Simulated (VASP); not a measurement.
# GaN (P1) in VASP: notebook

The runs below take GaN through single point, with LDA.

Program: VASP 6.6.1. These are calculated values, not measurements. Logs are shortened: lines on timing, memory, paths and dates and some standing lists are left out, and cuts for length are marked.

### 1 The cell of the first run

The typed cell holds 8 atoms: a = 3.180 Å, b = 3.180 Å, c = 10.352 Å, α = 88.24°, β = 86.48°, γ = 60.00°.

### 2 Single point, LDA

File INCAR:

```
PREC = Accurate ; ENCUT = 520
EDIFF = 1E-6 ; ISMEAR = 0
SIGMA = 0.05 ; LREAL = F
LASPH = T ; NELM = 100
ALGO = Normal ; ISIF = 2
LWAVE = F ; LCHARG = F
GGA = CA ; NBANDS = 46
```

File KPOINTS:

```
regular mesh
0
Gamma
  10 10 3
```

File POSCAR:

```
GaN
1.0
   -3.1799996605      0.0000000000      0.0000000000
   -1.5899998302     -2.7539604900      0.0000000000
   -0.6359999321      0.0000000000     10.3320000000
Ga N
4 4
Direct
    0.1520833333      0.3333333333      0.9062500000
    0.2520833333      0.3333333333      0.4062500000
    0.6354166667      0.6666666667      0.1562500000
    0.5354166667      0.6666666667      0.6562500000
    0.3145833333      0.3333333333      0.0937500000
    0.2145833333      0.3333333333      0.5937500000
    0.5979166667      0.6666666667      0.3437500000
    0.4979166667      0.6666666667      0.8437500000
```

Potentials or basis: VASP PAW LDA potentials, release 64 (Ga_d, N).

On the command line:

```console
$ cat potpaw_LDA.64/Ga_d/POTCAR potpaw_LDA.64/N/POTCAR > POTCAR
$ mpirun -np 1 vasp_std > vasp.out
```

OUTCAR:

```text
PREC = Accurate
   ENCUT = 520
   EDIFF = 1E-6
   ISMEAR = 0
   LREAL = F
   LASPH = T
   NELM = 100
   ISIF = 2
   GGA = CA

 ion  position               nearest neighbor table
   1  0.152  0.333  0.906-   8 1.95   8 1.95   8 1.95   5 2.04   3 2.90
   2  0.252  0.333  0.406-   6 1.94   7 1.95   7 1.95   7 1.95
   3  0.635  0.667  0.156-   7 1.94   5 1.95   5 1.95   5 1.95   1 2.90
   4  0.535  0.667  0.656-   8 1.94   6 1.95   6 1.95   6 1.95
   5  0.315  0.333  0.094-   3 1.95   3 1.95   3 1.95   1 2.04
   6  0.215  0.333  0.594-   2 1.94   4 1.95   4 1.95   4 1.95
   7  0.598  0.667  0.344-   3 1.94   2 1.95   2 1.95   2 1.95
   8  0.498  0.667  0.844-   4 1.94   1 1.95   1 1.95   1 1.95

  LATTYP: Found a base centered monoclinic cell.
 ALAT       =     3.1799996605
 B/A-ratio  =     1.7320508076
 C/A-ratio  =     3.2552067628
 COS(beta)  =    -0.0614400296

  Lattice vectors:

 A1 = (   1.5899998303,  -2.7539604900,   0.0000000000)
 A2 = (   1.5899998302,   2.7539604900,   0.0000000000)
 A3 = (  -0.6359999321,   0.0000000000,  10.3320000000)

Analysis of symmetry for initial positions (statically):
=====================================================================
 Subroutine PRICEL returns:
 Original cell was already a primitive cell.

 Routine SETGRP: Setting up the symmetry group for a
 base centered monoclinic supercell.

 Subroutine GETGRP returns: Found  1 space group operations
 (whereof  1 operations were pure point group operations)
 out of a pool of  4 trial point group operations.

The static configuration has the point symmetry C_1 .

Analysis of symmetry for dynamics (positions and initial velocities):
=====================================================================
 Subroutine PRICEL returns:
 Original cell was already a primitive cell.

 Routine SETGRP: Setting up the symmetry group for a
 base centered monoclinic supercell.

 Subroutine GETGRP returns: Found  1 space group operations
 (whereof  1 operations were pure point group operations)
 out of a pool of  4 trial point group operations.

The dynamic configuration has the point symmetry C_1 .

 Subroutine INISYM returns: Found  1 space group operations
 (whereof  1 operations are pure point group operations),
 and found     1 'primitive' translations

----------------------------------------------------------------------------------------

                                     Primitive cell

  volume of cell :      90.4835

  direct lattice vectors                    reciprocal lattice vectors
    -3.179999661  0.000000000  0.000000000    -0.314465442  0.181556708 -0.019357336
    -1.589999830 -2.753960490  0.000000000     0.000000000 -0.363113416  0.000000000
    -0.635999932  0.000000000 10.332000000     0.000000000  0.000000000  0.096786682

  length of vectors
     3.179999661  3.179999660 10.351556401     0.363629013  0.363113416  0.096786682

  position of ions in fractional coordinates (direct lattice)
     0.152083333  0.333333333  0.906250000
     0.252083333  0.333333333  0.406250000
     0.635416667  0.666666667  0.156250000
     0.535416667  0.666666667  0.656250000
     0.314583333  0.333333333  0.093750000
     0.214583333  0.333333333  0.593750000
     0.597916667  0.666666667  0.343750000
     0.497916667  0.666666667  0.843750000

  ion indices of the primitive-cell ions
   primitive index   ion index
                 1           1
                 2           2
                 3           3
                 4           4
                 5           5
                 6           6
                 7           7
                 8           8

----------------------------------------------------------------------------------------

 KPOINTS: regular mesh

Automatic generation of k-mesh.
 Grid dimensions read from file:
 generate k-points for:   10   10    3

 Generating k-lattice:

  Cartesian coordinates                     Fractional coordinates (reciprocal lattice)
    -0.031446544  0.018155671 -0.001935734     0.100000000 -0.000000000 -0.000000000
     0.000000000 -0.036311342  0.000000000     0.000000000  0.100000000  0.000000000
     0.000000000  0.000000000  0.032262227     0.000000000  0.000000000  0.333333333

  Length of vectors
     0.036362901  0.036311342  0.032262227

  Shift w.r.t. Gamma in fractional coordinates (k-lattice)
     0.000000000  0.000000000  0.000000000

 Subroutine IBZKPT returns following result:
 ===========================================

 Found    152 irreducible k-points:

 Following reciprocal coordinates:
            Coordinates               Weight
  0.000000  0.000000  0.000000      1.000000
  0.100000 -0.000000 -0.000000      2.000000
 -0.100000 -0.100000  0.000000      2.000000
  0.200000 -0.000000 -0.000000      2.000000
 -0.200000 -0.200000  0.000000      2.000000
  0.300000 -0.000000 -0.000000      2.000000
[... 16 lines left out ...]
  0.300000  0.400000 -0.000000      2.000000
 -0.200000  0.100000  0.000000      2.000000
 [... further k-points ...]
   k-points           NKPTS =    152   k-points in BZ     NKDIM =    152   number of bands    NBANDS=     46
   number of dos      NEDOS =    301   number of ions     NIONS =      8
   total plane-waves  NPLWV =  46080
   dimension x,y,z NGX =    24 NGY =   24 NGZ =   80
   dimension x,y,z NGXF=    48 NGYF=   48 NGZF=  160
   ions per type =               4   4
   NGX,Y,Z   is equivalent  to a cutoff of  12.55, 12.55, 12.85 a.u.
   NGXF,Y,Z  is equivalent  to a cutoff of  25.09, 25.09, 25.70 a.u.
 SYSTEM =  unknown system
   PREC   = accura    normal or accurate (medium, high low for compatibility)
   ISTART =      0    job   : 0-new  1-cont  2-samecut
   ICHARG =      2    charge: 1-file 2-atom 10-const
   ISPIN  =      1    spin polarized calculation?
   LNONCOLLINEAR =      F non collinear calculations
   LSORBIT =      F    spin-orbit coupling
   LASPH  =      T    aspherical Exc in radial PAW
   ENCUT  =  520.0 eV  38.22 Ry    6.18 a.u.   5.91  5.91 19.25*2*pi/ulx,y,z
   NELM   =    100;   NELMIN=  2; NELMDL= -5     # of ELM steps
   EDIFF  = 0.1E-05   stopping-criterion for ELM
   LREAL  =      F    real-space projection
[... 7 lines left out ...]
   TEBEG  =    0.0;   TEEND  =   0.0 temperature during run
   PSTRESS=    0.0 pullay stress
   NELECT =      72.0000    total number of electrons
   NUPDOWN=      -1.0000    fix difference up-down
   EMIN   =  10.00;   EMAX   =-10.00  energy-range for DOS
   EFERMI =   0.00;   METHOD = LEGACY
   ISMEAR =     0;   SIGMA  =   0.05  broadening in eV -4-tet -1-fermi 0-gaus
   EFERMI_NEDOS =   21; number of points for ismear=-14 and -15
   IALGO  =     38    algorithm
   IMIX   =      4    mixing-type and parameters
     AMIX     =   0.40;   BMIX     =  1.00
     AMIX_MAG =   1.60;   BMIX_MAG =  1.00
  volume/ion in A,a.u.               =      11.31        76.33
  Fermi-wavevector in a.u.,A,eV,Ry     =   1.517036  2.866783 31.312431  2.301399
  Thomas-Fermi vector in A             =   2.626346
   LORBIT       =      0    0 simple, 1 ext, 2 COOP (PROOUT), +10 PAW based schemes
   GGA     = CA    functional components
   LHFCALC =     F    Hartree Fock is set to
   AEXX    =    0.0000 exact exchange contribution
   IVDW    =     0    specifies the selected vdW correction
   LEPSILON=     F    determine dielectric tensor
   LRPA    =     F    only Hartree local field effects (RPA)
 non-spin polarized calculation
 Gauss-broadening in eV      SIGMA  =   0.05
  energy-cutoff  :      520.00
  volume of cell :       90.48
 maximum number of plane-waves:      2462
   NGX = 11   NGY = 11   NGZ = 39

 number of electron      71.9999996 magnetization

 Free energy of the ion-electron system (eV)
  ---------------------------------------------------
  ext. energy  EPLUGINS =         0.00000000
  ---------------------------------------------------
  free energy    TOTEN  =       -55.42680618 eV

  energy without entropy =      -55.42680618  energy(sigma->0) =      -55.42680618

 E-fermi :   5.5605     XC(G=0): -12.1864

 val. band max:        5.3579275688   @ k =   0.0000   0.0000   0.0000
 cond. band min:       7.0430832338   @ k =   0.0000   0.0000   0.0000
 fundamental gap:      1.6851556650
 Fermi energy:         5.5604623069

 k-point     1 :       0.0000    0.0000    0.0000
  band No.  band energies     occupation
      1     -10.7493      2.00000
      2     -10.2080      2.00000
      3     -10.1051      2.00000
      4      -9.7847      2.00000
      5      -8.5285      2.00000
      6      -8.4889      2.00000
[... 38 lines left out ...]
     45      15.1048      0.00000
     46      15.2157      0.00000

 k-point     2 :       0.1000   -0.0000   -0.0000
  band No.  band energies     occupation
      1     -10.6487      2.00000
      2     -10.1486      2.00000
      3     -10.0437      2.00000
      4      -9.7605      2.00000
      5      -8.5139      2.00000
      6      -8.4817      2.00000
[... 38 lines left out ...]
     45      14.8085      0.00000
     46      15.1970      0.00000

 k-point     3 :      -0.1000   -0.1000    0.0000
  band No.  band energies     occupation
      1     -10.6492      2.00000
      2     -10.1499      2.00000
      3     -10.0432      2.00000
      4      -9.7608      2.00000
      5      -8.5159      2.00000
      6      -8.4722      2.00000
[... 38 lines left out ...]
     45      15.0363      0.00000
     46      15.3067      0.00000

 k-point     4 :       0.2000   -0.0000   -0.0000
  band No.  band energies     occupation
      1     -10.3915      2.00000
      2     -10.0082      2.00000
      3      -9.9050      2.00000
      4      -9.7049      2.00000
      5      -8.4789      2.00000
      6      -8.4588      2.00000
[... 920 lines left out ...]
     45      14.5768      0.00000
     46      14.7858      0.00000

 k-point    23 :       0.3000    0.4000   -0.0000
  band No.  band energies     occupation
      1      -9.9979      2.00000
      2      -9.8219      2.00000
      3      -9.7327      2.00000
      4      -9.6074      2.00000
      5      -8.4336      2.00000
      6      -8.3894      2.00000
[... 38 lines left out ...]
     45      14.0500      0.00000
     46      14.7648      0.00000

 k-point    24 :      -0.2000    0.1000    0.0000
  band No.  band energies     occupation
      1     -10.2027      2.00000
      2      -9.9133      2.00000
      3      -9.8179      2.00000
      4      -9.6627      2.00000
      5      -8.4579      2.00000
      6      -8.4377      2.00000
[... 38 lines left out ...]
     45      14.5056      0.00000
     46      14.8337      0.00000

 [... further k-points ...]
[... 5 lines left out ...]
  --------------------------------------------------------------------------------------
  -------------------------------------------------------------------------------------
  Total       -3.4074331     -2.2423183     -1.2740354      0.3986531      0.2543930      2.8408144
  in kB      -60.3349206    -39.7044027    -22.5591583      7.0588927      4.5045003     50.3018864
  external PRESSURE =     -40.8661605 kB  Pullay stress =       0.0000000 kB

 VOLUME and BASIS-vectors are now :
 -----------------------------------------------------------------------------
  energy-cutoff  :      520.00
  volume of cell :       90.48
      direct lattice vectors                 reciprocal lattice vectors
    -3.179999661  0.000000000  0.000000000    -0.314465442  0.181556708 -0.019357336
    -1.589999830 -2.753960490  0.000000000     0.000000000 -0.363113416  0.000000000
    -0.635999932  0.000000000 10.332000000     0.000000000  0.000000000  0.096786682

 POSITION                                       TOTAL-FORCE (eV/Angst)
 -----------------------------------------------------------------------------------
     -1.59000     -0.91799      9.36338        -0.864564      0.091092      0.287551
     -1.59000     -0.91799      4.19738         0.013100     -0.000936     -0.210333
     -3.18000     -1.83597      1.61438         0.147377     -0.165162      0.010006
     -3.18000     -1.83597      6.78038        -0.058419     -0.020429     -0.227986
     -1.59000     -0.91799      0.96863         0.940723      0.218057     -0.360030
     -1.59000     -0.91799      6.13463        -0.004375     -0.007794      0.191904
     -3.18000     -1.83597      3.55163         0.052254      0.016443      0.222882
     -3.18000     -1.83597      8.71762        -0.226097     -0.131270      0.086006
 -----------------------------------------------------------------------------------
    total drift:                                0.000507      0.000070      0.000509

  FREE ENERGIE OF THE ION-ELECTRON SYSTEM (eV)
  ---------------------------------------------------
  free  energy   TOTEN  =       -55.4268061837 eV

  energy  without entropy=      -55.4268061837  energy(sigma->0) =      -55.42680618
```

Wall time 10 min (1 thread of Intel Xeon 6975P-C (Granite Rapids), shared host); peak memory 0.5 GiB.

Results:

- Free energy: -55.4268 eV
- Pressure: -4.1 GPa
- Largest force: 1.031 eV/Å
- Band gap on the k mesh: 1.69 eV, direct

Forces in eV/Å, atoms in the order of the input:
```
Ga  -0.865  0.091  0.288
Ga   0.013 -0.001 -0.210
Ga   0.147 -0.165  0.010
Ga  -0.058 -0.020 -0.228
N    0.941  0.218 -0.360
N   -0.004 -0.008  0.192
N    0.052  0.016  0.223
N   -0.226 -0.131  0.086
```

Levels at points of the mesh, in eV from the valence-band top:
| k point | band 33 | band 34 | band 35 | band 36 | band 37 | band 38 | band 39 | band 40 |
| --- | --- | --- | --- | --- | --- | --- | --- | --- |
| (0.00, 0.00, 0.00) | -0.62 | -0.31 | -0.18 | 0.00 | 1.69 | 3.90 | 4.06 | 4.08 |
| (0.50, 0.00, 0.00) | -2.24 | -2.09 | -1.74 | -1.14 | 3.85 | 4.33 | 4.96 | 5.04 |
| (0.50, 0.50, 0.00) | -2.14 | -2.08 | -1.54 | -1.17 | 3.57 | 4.03 | 4.69 | 5.34 |
| (0.00, 0.50, 0.00) | -2.12 | -2.01 | -1.82 | -1.19 | 3.75 | 4.14 | 4.81 | 5.12 |

Caveat: forces of over 1 eV/Å act on the atoms, so gaps and moduli don't describe the material at rest.

[end of part 1 of 2]
